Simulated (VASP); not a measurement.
# Tl (P6_3/mmc) in VASP: single point with PBE0

Aim: the single point of Tl with PBE0.

Everything below comes from runs of VASP 6.6.1. Logs are shortened: lines on timing, memory, paths and dates and some standing lists are left out, and cuts for length are marked.

**1. The cell of the first run**

Symmetry: P6_3/mmc, No. 194, hexagonal system. Conventional cell: a = 3.456 Å, b = 3.456 Å, c = 5.525 Å, α = 90.00°, β = 90.00°, γ = 120.00°. Within 4.5 Å of Tl (site symmetry -6m2) lie 12 Tl at 3.41 to 3.46 Å.

**2. Single point, PBE0, non-collinear spin, zero start, spin-orbit coupling**

Input file POSCAR:

```
Tl
1.0
    3.4560000000      0.0000000000      0.0000000000
   -1.7280000000      2.9929837955      0.0000000000
    0.0000000000      0.0000000000      5.5250000000
Tl
2
Direct
    0.6666666667      0.3333333333      0.7500000000
    0.3333333333      0.6666666667      0.2500000000
```

Input file INCAR.step1:

```
PREC = Accurate
ENCUT = 520
EDIFF = 1E-5
ISMEAR = 1
SIGMA = 0.1
LREAL = False
LASPH = True
NELM = 150
ALGO = Normal
ISIF = 2
LWAVE = True
LCHARG = False
LNONCOLLINEAR = True
MAGMOM = 0 0 0 0 0 0
LORBIT = 11
LSORBIT = True
GGA_COMPAT = False
LORBMOM = True
NBANDS = 38
GGA = PE
KPAR = 4
```

Input file INCAR.step2:

```
PREC = Accurate
ENCUT = 520
EDIFF = 1E-6
ISMEAR = 1
SIGMA = 0.1
LREAL = False
LASPH = True
NELM = 150
ALGO = Normal
ISIF = 2
LWAVE = False
LCHARG = False
LNONCOLLINEAR = True
MAGMOM = 0 0 0 0 0 0
LORBIT = 11
LSORBIT = True
GGA_COMPAT = False
LORBMOM = True
GGA = PE
LHFCALC = True
AEXX = 0.25
PRECFOCK = Normal
NBANDS = 38
ISTART = 1
KPAR = 4
```

Input file KPOINTS:

```
regular mesh
0
Gamma
  5 5 3
```

Potentials or basis: VASP PAW PBE potentials, release 64 (Tl_d).

Run with:

```
> cat potpaw_PBE.64/Tl_d/POTCAR > POTCAR
> cp INCAR.step1 INCAR
> mpirun -np 4 vasp_ncl > vasp.out
> cp INCAR.step2 INCAR
> mpirun -np 4 vasp_ncl > vasp.out
```

OUTCAR:

```text
PREC = Accurate
   ENCUT = 520
   EDIFF = 1E-6
   ISMEAR = 1
   LREAL = False
   LASPH = True
   NELM = 150
   ISIF = 2
   LNONCOLLINEAR = True
   LORBIT = 11
   LSORBIT = True
   GGA = PE
   LHFCALC = True
   AEXX = 0.25
   PRECFOCK = Normal
   ISTART = 1

 ion  position               nearest neighbor table
   1  0.667  0.333  0.750-   2 3.41   2 3.41   2 3.41   2 3.41   2 3.41   2 3.41
   2  0.333  0.667  0.250-   1 3.41   1 3.41   1 3.41   1 3.41   1 3.41   1 3.41

  LATTYP: Found a hexagonal cell.
 ALAT       =     3.4560000000
 C/A-ratio  =     1.5986689815

  Lattice vectors:

 A1 = (   3.4560000000,   0.0000000000,   0.0000000000)
 A2 = (  -1.7280000000,   2.9929837955,   0.0000000000)
 A3 = (   0.0000000000,   0.0000000000,   5.5250000000)

Analysis of symmetry for initial positions (statically):
=====================================================================
 Subroutine PRICEL returns:
 Original cell was already a primitive cell.

 Routine SETGRP: Setting up the symmetry group for a
 hexagonal supercell.

 Subroutine GETGRP returns: Found 24 space group operations
 (whereof 12 operations were pure point group operations)
 out of a pool of 24 trial point group operations.

The static configuration has the point symmetry D_3d.
 The point group associated with its full space group is D_6h.

Analysis of symmetry for dynamics (positions and initial velocities):
=====================================================================
 Subroutine PRICEL returns:
 Original cell was already a primitive cell.

 Routine SETGRP: Setting up the symmetry group for a
 hexagonal supercell.

 Subroutine GETGRP returns: Found 24 space group operations
 (whereof 12 operations were pure point group operations)
 out of a pool of 24 trial point group operations.

The dynamic configuration has the point symmetry D_3d.
 The point group associated with its full space group is D_6h.

Analysis of structural, dynamic, and magnetic symmetry:
=====================================================================
 Subroutine PRICEL returns:
 Original cell was already a primitive cell.

 Routine SETGRP: Setting up the symmetry group for a
 hexagonal supercell.

 Subroutine GETGRP returns: Found 24 space group operations
 (whereof 12 operations were pure point group operations)
 out of a pool of 24 trial point group operations.

The overall configuration has the point symmetry D_3d.
 The point group associated with its full space group is D_6h.

 Subroutine INISYM returns: Found 24 space group operations
 (whereof 12 operations are pure point group operations),
 and found     1 'primitive' translations

----------------------------------------------------------------------------------------

                                     Primitive cell

  volume of cell :      57.1492

  direct lattice vectors                    reciprocal lattice vectors
     3.456000000  0.000000000  0.000000000     0.289351852  0.167057370  0.000000000
    -1.728000000  2.992983795  0.000000000     0.000000000  0.334114739  0.000000000
     0.000000000  0.000000000  5.525000000     0.000000000  0.000000000  0.180995475

  length of vectors
     3.456000000  3.456000000  5.525000000     0.334114739  0.334114739  0.180995475

  position of ions in fractional coordinates (direct lattice)
     0.666666667  0.333333333  0.750000000
     0.333333333  0.666666667  0.250000000

  ion indices of the primitive-cell ions
   primitive index   ion index
                 1           1
                 2           2

----------------------------------------------------------------------------------------

 KPOINTS: regular mesh

[... 91 lines left out ...]
 Methfessel and Paxton  Order N= 1 SIGMA  =   0.10
  energy-cutoff  :      520.00
  volume of cell :       57.15
 maximum number of plane-waves:      3100
 NGX is ok and might be reduce to    28

 number of electron      26.0000004 magnetization       0.0000000     -0.0000000     -0.0000000

 number of electron      26.0000004 magnetization      -0.0000000      0.0000000      0.0000000

 Free energy of the ion-electron system (eV)
  ---------------------------------------------------
  ext. energy  EPLUGINS =         0.00000000
  ---------------------------------------------------
  free energy    TOTEN  =        -6.18121510 eV

  energy without entropy =       -6.17928360  energy(sigma->0) =       -6.18057127

 E-fermi :   6.8301     XC(G=0):  -8.0466

 val. band max:        6.1328915915   @ k =   0.4000   0.0000   0.3333
 cond. band min:       6.8500287802   @ k =   0.2000   0.2000   0.3333
 fundamental gap:      0.7171371887
 Fermi energy:         6.8300815277

 k-point     1 :       0.0000    0.0000    0.0000
  band No.  band energies     occupation
      1      -8.4812      1.00000
      2      -8.4812      1.00000
      3      -8.4573      1.00000
      4      -8.4573      1.00000
      5      -8.4448      1.00000
      6      -8.4448      1.00000
[... 399 lines left out ...]
     37      17.4316      0.00000
     38      17.4324      0.00000

------------------------ aborting loop because EDIFF is reached ----------------------------------------

  FORCE on cell =-STRESS in cart. coord.  units (eV):
  Direction    XX          YY          ZZ          XY          YZ          ZX
  --------------------------------------------------------------------------------------
  -------------------------------------------------------------------------------------
  Total        0.3783150      0.3783150      0.7912484      0.0000000      0.0000000      0.0000000
  in kB       10.6060512     10.6060512     22.1826295      0.0000000      0.0000000      0.0000000
  external PRESSURE =      14.4649107 kB  Pullay stress =       0.0000000 kB

 VOLUME and BASIS-vectors are now :
 -----------------------------------------------------------------------------
  energy-cutoff  :      520.00
  volume of cell :       57.15
      direct lattice vectors                 reciprocal lattice vectors
     3.456000000  0.000000000  0.000000000     0.289351852  0.167057370  0.000000000
    -1.728000000  2.992983795  0.000000000     0.000000000  0.334114739  0.000000000
     0.000000000  0.000000000  5.525000000     0.000000000  0.000000000  0.180995475

 POSITION                                       TOTAL-FORCE (eV/Angst)
 -----------------------------------------------------------------------------------
      1.72800      0.99766      4.14375        -0.000000     -0.000000      0.000000
     -0.00000      1.99532      1.38125         0.000000      0.000000      0.000000
 -----------------------------------------------------------------------------------
    total drift:                                0.000000      0.000000     -0.000000

  FREE ENERGIE OF THE ION-ELECTRON SYSTEM (eV)
  ---------------------------------------------------
  free  energy   TOTEN  =        -6.1812151021 eV

  energy  without entropy=       -6.1792836027  energy(sigma->0) =       -6.18057127

 orbital moment (x)

 # of ion     p       d       tot
 ----------------------------------------
  1        -0.000   0.000  -0.000
  2        -0.000   0.000  -0.000
 ----------------------------------------
           -0.000   0.000  -0.000

 orbital moment (y)

 # of ion     p       d       tot
 ----------------------------------------
  1        -0.000   0.000   0.000
  2        -0.000   0.000   0.000
 ----------------------------------------
           -0.000   0.000   0.000

 orbital moment (z)

 # of ion     p       d       tot
 ----------------------------------------
  1        -0.000   0.000  -0.000
  2        -0.000   0.000  -0.000
 ----------------------------------------
           -0.000   0.000  -0.000

 Spin-Orbit-Coupling matrix elements

 Ion:    1  E_soc:     -0.5960486
 l=   1
     0.0000000    -0.0518633    -0.0525000
    -0.0518633     0.0000000    -0.0518633
    -0.0525000    -0.0518633     0.0000000
 l=   2
     0.0000000    -0.0094628     0.0000000    -0.0094628    -0.0380475
    -0.0094628     0.0000000    -0.0282095    -0.0094799    -0.0094628
     0.0000000    -0.0282095     0.0000000    -0.0282095     0.0000000
    -0.0094628    -0.0094799    -0.0282095     0.0000000    -0.0094628
    -0.0380475    -0.0094628     0.0000000    -0.0094628     0.0000000
 l=   3
     0.0000000     0.0000000     0.0000000     0.0000000     0.0000000     0.0000000     0.0000000
     0.0000000     0.0000000     0.0000000     0.0000000     0.0000000     0.0000000     0.0000000
     0.0000000     0.0000000     0.0000000     0.0000000     0.0000000     0.0000000     0.0000000
     0.0000000     0.0000000     0.0000000     0.0000000     0.0000000     0.0000000     0.0000000
     0.0000000     0.0000000     0.0000000     0.0000000     0.0000000     0.0000000     0.0000000
     0.0000000     0.0000000     0.0000000     0.0000000     0.0000000     0.0000000     0.0000000
     0.0000000     0.0000000     0.0000000     0.0000000     0.0000000     0.0000000     0.0000000

 Ion:    2  E_soc:     -0.5960486
 l=   1
     0.0000000    -0.0518633    -0.0525000
    -0.0518633     0.0000000    -0.0518633
    -0.0525000    -0.0518633     0.0000000
 l=   2
     0.0000000    -0.0094628     0.0000000    -0.0094628    -0.0380475
    -0.0094628     0.0000000    -0.0282095    -0.0094799    -0.0094628
     0.0000000    -0.0282095     0.0000000    -0.0282095     0.0000000
    -0.0094628    -0.0094799    -0.0282095     0.0000000    -0.0094628
    -0.0380475    -0.0094628     0.0000000    -0.0094628     0.0000000
 l=   3
     0.0000000     0.0000000     0.0000000     0.0000000     0.0000000     0.0000000     0.0000000
     0.0000000     0.0000000     0.0000000     0.0000000     0.0000000     0.0000000     0.0000000
     0.0000000     0.0000000     0.0000000     0.0000000     0.0000000     0.0000000     0.0000000
     0.0000000     0.0000000     0.0000000     0.0000000     0.0000000     0.0000000     0.0000000
     0.0000000     0.0000000     0.0000000     0.0000000     0.0000000     0.0000000     0.0000000
     0.0000000     0.0000000     0.0000000     0.0000000     0.0000000     0.0000000     0.0000000
     0.0000000     0.0000000     0.0000000     0.0000000     0.0000000     0.0000000     0.0000000

 total charge

# of ion       s       p       d       tot
------------------------------------------
    1        1.192   0.399   9.660  11.251
    2        1.192   0.399   9.660  11.251
--------------------------------------------------
tot          2.385   0.797  19.321  22.502

 magnetization (x)

# of ion       s       p       d       tot
------------------------------------------
    1        0.000   0.000   0.000   0.000
    2        0.000   0.000   0.000   0.000
--------------------------------------------------
tot          0.000   0.000   0.000   0.000

 magnetization (y)

# of ion       s       p       d       tot
------------------------------------------
    1        0.000   0.000  -0.000   0.000
    2        0.000  -0.000   0.000  -0.000
--------------------------------------------------
tot          0.000   0.000   0.000   0.000

 magnetization (z)

# of ion       s       p       d       tot
------------------------------------------
    1        0.000   0.000   0.000   0.000
    2        0.000   0.000   0.000   0.000
--------------------------------------------------
tot          0.000   0.000   0.000   0.000
```

It took 59 min on 4 MPI ranks of Intel Xeon Platinum 8259CL at 2.50GHz (Skylake/Cascade Lake), shared host; peak memory 0.37 GiB.

What came out:

```yaml
Free_energy: -6.1812 eV
Pressure: 1.4 GPa
Net_moment: 0.00 μB per cell
Valence_electrons_inside_the_program's_atomic_spheres: Tl 11.25
```

Stress tensor (GPa, compression positive):
```
1.06 0.00 0.00
0.00 1.06 0.00
0.00 0.00 2.22
```

Moments on the atoms (μB; x, y, z):
```
Tl  0.00 0.00 0.00
Tl  0.00 0.00 0.00
```

Caveat: the k points lie up to 0.42 Å⁻¹ apart; the PAW data sets were made with another functional, which shifts forces and pressure a little.
